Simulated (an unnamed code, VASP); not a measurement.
**One calculation of Sn, two programs**

The input INCAR:

```
SYSTEM = Sn
ALGO     = Normal         ! electronic algorithm
EDIFF    = 1E-8           ! SCF threshold, eV
ENCUT    = 520            ! plane-wave cutoff, eV
GGA      = CA             ! functional
ISIF     = 2              ! what is computed and relaxed
ISMEAR   = -1             ! smearing method
LASPH    = .TRUE.         ! aspherical terms in the spheres
LCHARG   = .FALSE.        ! write CHGCAR
LEFG     = .TRUE.       
LREAL    = .FALSE.        ! projectors in reciprocal space
LWAVE    = .FALSE.        ! write WAVECAR
NBANDS   = 21             ! bands
NELM     = 100            ! most SCF steps
PREC     = Accurate       ! precision mode
SIGMA    = 0.05           ! smearing width, eV
```

File KPOINTS:

```
k-points
0
G
  15 15 15
  0 0 0
```

File POSCAR:

```
Sn
1.0
   -2.9351608277      2.9351608277      1.6011844130
    2.9351608277     -2.9351608277      1.6011844130
    2.9351608277      2.9351608277     -1.6011844130
Sn
2
Direct
    0.0000000000      0.0000000000      0.0000000000
    0.7500000000      0.2500000000      0.5000000000
```

Input for the unnamed code:

```yaml
crystal:
  lattice:
    - [-2.9351608277, 2.9351608277, 1.601184413]
    - [2.9351608277, -2.9351608277, 1.601184413]
    - [2.9351608277, 2.9351608277, -1.601184413]
  atoms:
    - { symbol: Sn, position: [0.0, 0.0, 0.0] }
    - { symbol: Sn, position: [0.75, 0.25, 0.5] }
kpoints:
  mp_grid: { grid: [15, 15, 15] }
scf:
  occupations: { method: fermi_dirac, width: 0.05 }
hamiltonian:
  xc: lda
  pseudopotentials: { kind: all_electron, datasets: crystal }
output:
  forces: true
  stress: true
  eigenvalues: true
  efg: { contact_densities: true }
```

Change from the starting cell: volume scaled by 1.02, crystal datasets.

Alike in both runs: task electric field gradients; functional LDA; k mesh 15 × 15 × 15; occupations fermi-dirac, width 0.05 eV; no spin polarisation.

|  | VASP | unnamed code |
| --- | --- | --- |
| version | VASP 6.6.1 | unnamed code |
| potentials or method | VASP PAW LDA potentials, release 64 (Sn_d), cutoff 520 eV | all-electron PAW with datasets made for the crystal, scalar-relativistic |

```csv
,VASP,unnamed code,unnamed code less VASP
pressure (GPa),-2.8,-2.7,+0.02
"traceless stress, the component that is largest in VASP (GPa)",-0.60,-0.61,-0.006
size of Vzz on the site where it differs most (V/Å²),44.2,45.0,+0.80
```

LDA's correlation is that of Perdew and Zunger in VASP and of Perdew and Wang (1992) in the unnamed code. The unnamed code ran all-electron here, and VASP with PAW potentials.

Run times:

|  | unnamed code | VASP |
| --- | --- | --- |
| wall time | 32 s | not given |
| run on | 1 thread | 1 core |
| processor | Arm Neoverse V2 | Intel Xeon Platinum 8559C (Emerald Rapids) |
| launch command | `dft run input.yaml --threads 1 --pin off --max-ram 3072MiB --backend cpu --events-out ev --progress --plain --runs-dir out` | `mpirun -np 1 vasp_std > vasp.out` |

Each run was timed once on a host shared with other jobs, which can slow it. A run may also have computed things that aren't shown. The unnamed code was a development build. These times show the scale of the cost.
